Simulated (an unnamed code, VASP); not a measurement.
**Two plane-wave programs on H**

```
H
1.0
     3.98091    0.00000    0.00000
    -1.99045    3.44757    0.00000
     0.00000    0.00000    5.23167
H
4
Direct
  0.33333 0.66667 0.17650
  0.66667 0.33333 0.67650
  0.66667 0.33333 0.82350
  0.33333 0.66667 0.32350
```

Alike in both runs: task single point; functional r2SCAN; k mesh 9 × 9 × 6; occupations gaussian, width 0.02 eV; no spin polarisation.

```csv
,VASP,unnamed code
version,VASP 6.6.1,unnamed code
potentials or method,"VASP PAW PBE potentials, release 64 (H)","scalar-relativistic, plane waves, PAW"
plane-wave cutoff (eV),520,500
valence electrons in the cell,4,4
```

|  | VASP | unnamed code | unnamed code less VASP |
| --- | --- | --- | --- |
| gap on the k mesh at the Fermi level (eV) | 10.07 | 10.06 | -0.011 |
| least direct gap on the mesh (eV) | 10.07 | 10.06 | -0.011 |
| pressure (GPa) | -1.1 | -1.0 | +0.12 |
| traceless stress, the component that is largest in VASP (GPa) | -2.05 | -2.06 | -0.006 |
| rms of the force components (eV/Å) | 0.524 | 0.530 | +0.0059 |

VASP's potentials were made for PBE, not for r2SCAN. Atom by atom the forces differ by 0.006 eV/Å (rms over components). With one functional, cell and mesh, what is left measures potentials, basis and numerics.

Time and hardware:

|  | VASP | unnamed code |
| --- | --- | --- |
| wall time | not given | 5.9 s |
| run on | 1 core | 1 thread |
| processor | Intel Xeon 8259CL | not recorded |
| launch command | `mpirun -np 1 vasp_std > vasp.out` | `dft run input.yaml --threads 1 --pin off --max-ram 1331MiB --backend cpu --events-out ev --progress --plain --runs-dir out` |

Each run was timed once on a shared host, so it is rough. A run may also have computed things that aren't shown. The unnamed code was a development build. These times show the scale of the cost.
